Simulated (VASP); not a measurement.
## CoPtO2: single point with PBEsol

Crystal: CoPtO2.

```
Co Pt O
1.0
     1.40509    0.81123    5.89887
    -1.40509    0.81123    5.89887
     0.00000   -1.62246    5.89887
Co Pt O
1 1 2
Direct
  0.50000 0.50000 0.50000
  0.00000 0.00000 0.00000
  0.88776 0.88776 0.88776
  0.11224 0.11224 0.11224
```

- Program: VASP 6.6.1
- Task: single point
- Functional: PBEsol
- Potentials or basis: VASP PAW PBE potentials, release 64 (Co, Pt, O)
- Cutoff: 520 eV
- k mesh: 18 × 18 × 18
- Occupations: gaussian, width 0.1 eV
- Spin: no spin polarisation

```
Pressure               : 0.2 GPa
Largest force          : 0.007 eV/Å
Band gap on the k mesh : zero (an odd number of electrons rules out a gap without spin polarisation)
```

Forces in eV/Å, atoms in the order of the input:
```
Co   0.000  0.000  0.000
Pt   0.000  0.000  0.000
O    0.000  0.000 -0.007
O    0.000  0.000  0.007
```

Stress tensor (GPa, compression positive):
```
-0.09  0.00  0.00
 0.00 -0.09  0.00
 0.00  0.00  0.66
```

Levels at points of the mesh, in eV from the Fermi level:
```csv
k point,band 13,band 14,band 15,band 16,band 17,band 18,band 19,band 20
"(0.00, 0.00, 0.00)",-1.94,-1.64,-1.64,-1.50,1.90,1.90,2.87,5.42
"(0.50, 0.00, 0.00)",-1.21,-0.96,0.08,1.04,1.31,1.36,2.43,7.19
"(0.50, 0.50, 0.00)",-1.20,-1.00,0.08,0.17,1.77,2.28,2.43,7.90
"(0.50, 0.50, 0.50)",-1.87,-0.83,-0.71,-0.71,1.43,1.43,4.08,4.46
```

Run time: 40 min on 1 thread of Intel(R) Xeon(R) Platinum 8488C (Sapphire Rapids), on a shared host, peak memory 0.79 GiB.

Caveat: the PAW data sets were made with another functional, which shifts forces and pressure a little; spin-orbit coupling is left out, which moves the levels of the heavy elements; an odd number of electrons without spin polarisation forces a metal; a magnetic or distorted state may lie lower; the run has no spin polarisation; semilocal functionals often make such compounds metallic where correlation or magnetic order opens a gap, which also shifts bond lengths. Spin polarisation is off, so any magnetic state and its effect on volume and gap are missing.
